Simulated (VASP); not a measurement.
Write the native input for VASP 6.6.1 that does the following.

```yaml
Task: single point
Functional: PBEsol
Potentials_or_basis: VASP PAW PBE potentials, release 64 (Li_sv)
Cutoff: 520 eV
k_mesh: 22 × 22 × 22
Occupations: gaussian, width 0.15 eV
Spin: no spin polarisation
Dipole_correction: no
Further_INCAR_settings: ALGO = Fast; EDIFF = 1e-06; NBANDS = 8
```

The structure of Li lies in POSCAR:

```
Li
1.0
   -0.9259839470      1.8519678940      1.8519678940
    1.8519678940     -0.9259839470      1.8519678940
    1.8519678940      1.8519678940     -0.9259839470
Li
1
Direct
    0.0000000000      0.0000000000      0.0000000000
```

This isn't the form of Li at room conditions, which is bcc.

This cell differs from its parent crystal: ratio of the length along [111] to the lengths across it x 2.0, volume and fractional coordinates fixed.

These files were run (other wordings do the same):

INCAR

```
SYSTEM = Li
PREC = Accurate ; ENCUT = 520
EDIFF = 1E-6 ; ISMEAR = 0
SIGMA = 0.15 ; LREAL = .FALSE.
LASPH = .TRUE. ; NELM = 100
ALGO = Fast ; ISIF = 2
LWAVE = .FALSE. ; LCHARG = .FALSE.
GGA = PS ; NBANDS = 8
```

KPOINTS

```
Automatic mesh
0
G
  22 22 22
  0 0 0
```

Potentials or basis: VASP PAW PBE potentials, release 64 (Li_sv).

The run is started by

```sh
$ cat potpaw_PBE.64/Li_sv/POTCAR > POTCAR
$ mpirun -np 1 vasp_std > vasp.out
```

It gave:

* Band gap on the k mesh: zero (an odd number of electrons rules out a gap without spin polarisation)

Run time: 29 s on 1 thread of Intel(R) Xeon(R) Platinum 8375C CPU @ 2.90GHz (Ice Lake) (shared host), peak memory 0.16 GiB.
